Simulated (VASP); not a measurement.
Set up this calculation in VASP 6.6.1, as the native input.

- Task: single point
- Functional: PBE
- Potentials or basis: VASP PAW PBE potentials, release 64 (Cd)
- Cutoff: 520 eV
- k mesh: 18 × 18 × 18
- Occupations: gaussian, width 0.15 eV
- Spin: no spin polarisation
- Dipole correction: no
- Further INCAR settings: ALGO = Normal; EDIFF = 1e-06; NBANDS = 12

The structure of Cd lies in POSCAR:

```
Cd
1.0
    0.0000000000      2.6537909833      1.6697652867
    2.6537909833      0.0000000000      1.6697652867
    2.6537909833      2.6537909833      0.0000000000
Cd
1
Direct
    0.0000000000      0.0000000000      0.0000000000
```

The input as run:

INCAR

```
SYSTEM = Cd
PREC     = Accurate       ! precision mode
ENCUT    = 520            ! plane-wave cutoff, eV
EDIFF    = 1E-6           ! SCF threshold, eV
ISMEAR   = 0              ! smearing method
SIGMA    = 0.15           ! smearing width, eV
LREAL    = .False.        ! projectors in reciprocal space
LASPH    = .True.         ! aspherical terms in the spheres
NELM     = 60             ! most SCF steps
ALGO     = Normal         ! electronic algorithm
ISIF     = 2              ! what is computed and relaxed
LWAVE    = .False.        ! write WAVECAR
LCHARG   = .False.        ! write CHGCAR
GGA      = PE             ! functional
NBANDS   = 12             ! bands
```

KPOINTS

```
regular mesh
0
Gamma
  18 18 18
  0 0 0
```

Potentials or basis: VASP PAW PBE potentials, release 64 (Cd).

Command:

```bash
$ cat potpaw_PBE.64/Cd/POTCAR > POTCAR
$ mpirun -np 1 vasp_std > vasp.out
```

Results of the run:

```yaml
Pressure: -0.2 GPa
Band_gap_on_the_k_mesh: zero (bands 6 and 7 overlap by 4.45 eV)
```

Wall time 32 s on 1 thread of Intel(R) Xeon(R) 6975P-C (Granite Rapids) (shared host), peak memory 0.24 GiB.
